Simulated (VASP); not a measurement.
# Fe (Pm-3m) in VASP: single point with BLYP

Aim: the single point of Fe with BLYP.

Program: VASP 6.6.1. These are calculated values, not measurements. Logs are shortened: lines on timing, memory, paths and dates and some standing lists are left out, and cuts for length are marked.

## Step 1: The cell of the first run

Symmetry: Pm-3m, No. 221, cubic system. The conventional cell has a = 2.302 Å, b = 2.302 Å, c = 2.302 Å, α = 90.00°, β = 90.00°, γ = 90.00°. Fe (site symmetry m-3m) has 6 Fe at 2.30 Å within 3.0 Å.

This isn't the form of Fe at room conditions, which is bcc.

## Step 2: Single point, BLYP

Input file INCAR:

```
SYSTEM = Fe
AGGAC = 1.0
AGGAX = 1.0
ALDAC = 0.0
ALDAX = 1.0
ALGO = Normal
EDIFF = 1E-6
ENCUT = 600
GGA = B5
GGA_COMPAT = .FALSE.
ISIF = 2
ISMEAR = -1
LASPH = .TRUE.
LCHARG = .FALSE.
LREAL = .FALSE.
LWAVE = .FALSE.
NBANDS = 10
NELM = 120
PREC = Accurate
SIGMA = 0.1
```

Input file KPOINTS:

```
k-points
0
G
  13 13 13
  0 0 0
```

Input file POSCAR:

```
Fe
1.0
    2.3018537845      0.0000000000      0.0000000000
    0.0000000000      2.3018537845      0.0000000000
    0.0000000000      0.0000000000      2.3018537845
Fe
1
Direct
    0.0000000000      0.0000000000      0.0000000000
```

Potentials or basis: VASP PAW PBE potentials, release 64 (Fe).

On the command line:

```console
$ cat potpaw_PBE.64/Fe/POTCAR > POTCAR
$ mpirun -np 1 vasp_std > vasp.out
```

OUTCAR:

```text
SYSTEM = Fe
   EDIFF = 1E-6
   ENCUT = 600
   GGA = B5
   ISIF = 2
   ISMEAR = -1
   LASPH = .TRUE.
   LREAL = .FALSE.
   NELM = 120
   PREC = Accurate

 ion  position               nearest neighbor table
   1  0.000  0.000  0.000-

  LATTYP: Found a simple cubic cell.
 ALAT       =     2.3018537845

  Lattice vectors:

 A1 = (   2.3018537845,   0.0000000000,   0.0000000000)
 A2 = (   0.0000000000,   2.3018537845,   0.0000000000)
 A3 = (   0.0000000000,   0.0000000000,   2.3018537845)

Analysis of symmetry for initial positions (statically):
=====================================================================
 Subroutine PRICEL returns:
 Original cell was already a primitive cell.

 Routine SETGRP: Setting up the symmetry group for a
 simple cubic supercell.

 Subroutine GETGRP returns: Found 48 space group operations
 (whereof 48 operations were pure point group operations)
 out of a pool of 48 trial point group operations.

The static configuration has the point symmetry O_h .

Analysis of symmetry for dynamics (positions and initial velocities):
=====================================================================
 Subroutine PRICEL returns:
 Original cell was already a primitive cell.

 Routine SETGRP: Setting up the symmetry group for a
 simple cubic supercell.

 Subroutine GETGRP returns: Found 48 space group operations
 (whereof 48 operations were pure point group operations)
 out of a pool of 48 trial point group operations.

The dynamic configuration has the point symmetry O_h .

 Subroutine INISYM returns: Found 48 space group operations
 (whereof 48 operations are pure point group operations),
 and found     1 'primitive' translations

----------------------------------------------------------------------------------------

                                     Primitive cell

  volume of cell :      12.1964

  direct lattice vectors                    reciprocal lattice vectors
     2.301853784  0.000000000  0.000000000     0.434432459  0.000000000  0.000000000
     0.000000000  2.301853784  0.000000000     0.000000000  0.434432459  0.000000000
     0.000000000  0.000000000  2.301853784     0.000000000  0.000000000  0.434432459

  length of vectors
     2.301853784  2.301853784  2.301853784     0.434432459  0.434432459  0.434432459

  position of ions in fractional coordinates (direct lattice)
     0.000000000  0.000000000  0.000000000

  ion indices of the primitive-cell ions
   primitive index   ion index
[... 76 lines left out ...]
   NSW    =      0    number of steps for IOM
   IBRION =     -1    ionic relax: 0-MD 1-quasi-New 2-CG
   NFREE  =      0    steps in history (QN), initial steepest desc. (CG)
   ISIF   =      2    stress and relaxation
   ISYM   =      2    0-nonsym 1-usesym 2-fastsym
   POTIM  = 0.5000    time-step for ionic-motion
   TEBEG  =    0.0;   TEEND  =   0.0 temperature during run
   PSTRESS=    0.0 pullay stress
   NELECT =       8.0000    total number of electrons
   NUPDOWN=      -1.0000    fix difference up-down
   EMIN   =  10.00;   EMAX   =-10.00  energy-range for DOS
   EFERMI =   0.00;   METHOD = LEGACY
   ISMEAR =    -1;   SIGMA  =   0.10  broadening in eV -4-tet -1-fermi 0-gaus
   EFERMI_NEDOS =   21; number of points for ismear=-14 and -15
   IALGO  =     38    algorithm
   IMIX   =      4    mixing-type and parameters
     AMIX     =   0.40;   BMIX     =  1.00
     AMIX_MAG =   1.60;   BMIX_MAG =  1.00
  volume/ion in A,a.u.               =      12.20        82.31
  Fermi-wavevector in a.u.,A,eV,Ry     =   1.422418  2.687979 27.528281  2.023272
  Thomas-Fermi vector in A             =   2.543123
   LORBIT       =      0    0 simple, 1 ext, 2 COOP (PROOUT), +10 PAW based schemes
   GGA     = B5    functional components
   LHFCALC =     F    Hartree Fock is set to
   AEXX    =    0.0000 exact exchange contribution
   IVDW    =     0    specifies the selected vdW correction
   LEPSILON=     F    determine dielectric tensor
   LRPA    =     F    only Hartree local field effects (RPA)
 non-spin polarized calculation
  energy-cutoff  :      600.00
  volume of cell :       12.20
 maximum number of plane-waves:       437
   NGX =  9   NGY =  9   NGZ =  9

 number of electron       7.9999993 magnetization

 Free energy of the ion-electron system (eV)
  ---------------------------------------------------
  ext. energy  EPLUGINS =         0.00000000
  ---------------------------------------------------
  free energy    TOTEN  =        -6.27854584 eV

  energy without entropy =       -6.19591175  energy(sigma->0) =       -6.23722880

 E-fermi :   5.8124     XC(G=0): -12.0083

 val. band max:        5.8076494884   @ k =   0.3077   0.0769   0.0769
 cond. band min:       5.8221206654   @ k =   0.4615   0.2308   0.2308
 fundamental gap:      0.0144711770
 Fermi energy:         5.8123587651

 k-point     1 :       0.0000    0.0000    0.0000
  band No.  band energies     occupation
      1      -2.0250      2.00000
      2       2.2300      2.00000
      3       2.2300      2.00000
      4       6.7249      0.00022
      5       6.7249      0.00022
      6       6.7249      0.00022
      7      26.0388      0.00000
      8      26.0388      0.00000
      9      26.0388      0.00000
     10      30.1561      0.00000
[... 287 lines left out ...]
 k-point    24 :       0.3846    0.3077    0.0000
  band No.  band energies     occupation
      1       2.0049      2.00000
      2       3.0130      2.00000
      3       5.3793      1.97401
      4       5.5997      1.78695
      5       5.9177      0.51731
      6       7.4952      0.00000
      7      13.9640      0.00000
      8      20.0427      0.00000
      9      25.7279      0.00000
     10      33.6258      0.00000

 [... further k-points ...]

------------------------ aborting loop because EDIFF is reached ----------------------------------------

  FORCE on cell =-STRESS in cart. coord.  units (eV):
  Direction    XX          YY          ZZ          XY          YZ          ZX
  --------------------------------------------------------------------------------------
  -------------------------------------------------------------------------------------
  Total       -0.0317819     -0.0317819     -0.0317819      0.0000000      0.0000000     -0.0000000
  in kB       -4.1750113     -4.1750113     -4.1750113      0.0000000      0.0000000     -0.0000000
  external PRESSURE =      -4.1750113 kB  Pullay stress =       0.0000000 kB

 VOLUME and BASIS-vectors are now :
 -----------------------------------------------------------------------------
  energy-cutoff  :      600.00
  volume of cell :       12.20
      direct lattice vectors                 reciprocal lattice vectors
     2.301853784  0.000000000  0.000000000     0.434432459  0.000000000  0.000000000
     0.000000000  2.301853784  0.000000000     0.000000000  0.434432459  0.000000000
     0.000000000  0.000000000  2.301853784     0.000000000  0.000000000  0.434432459

 POSITION                                       TOTAL-FORCE (eV/Angst)
 -----------------------------------------------------------------------------------
      0.00000      0.00000      0.00000         0.000000      0.000000      0.000000
 -----------------------------------------------------------------------------------
    total drift:                                0.000000      0.000000      0.000000

  FREE ENERGIE OF THE ION-ELECTRON SYSTEM (eV)
  ---------------------------------------------------
  free  energy   TOTEN  =        -6.2785458397 eV

  energy  without entropy=       -6.1959117535  energy(sigma->0) =       -6.23722880
```

Wall time 15 s (1 thread of Intel Xeon 8481C, shared host); peak memory 0.13 GiB.

What came out:

| Quantity | Value |
| --- | --- |
| Free energy | -6.2785 eV |
| Pressure | -0.4 GPa |
| Band gap on the k mesh | zero (bands 4 and 5 overlap by 2.43 eV) |

Levels at points of the mesh, in eV from the Fermi level:
```csv
k point,band 1,band 2,band 3,band 4,band 5,band 6,band 7,band 8
"(0.00, 0.00, 0.00)",-7.84,-3.58,-3.58,0.91,0.91,0.91,20.23,20.23
```

Caveat: the PAW data sets were made with another functional, which shifts forces and pressure a little; the run has no spin polarisation. Spin polarisation is off, so any magnetic state and its effect on volume and gap are missing.
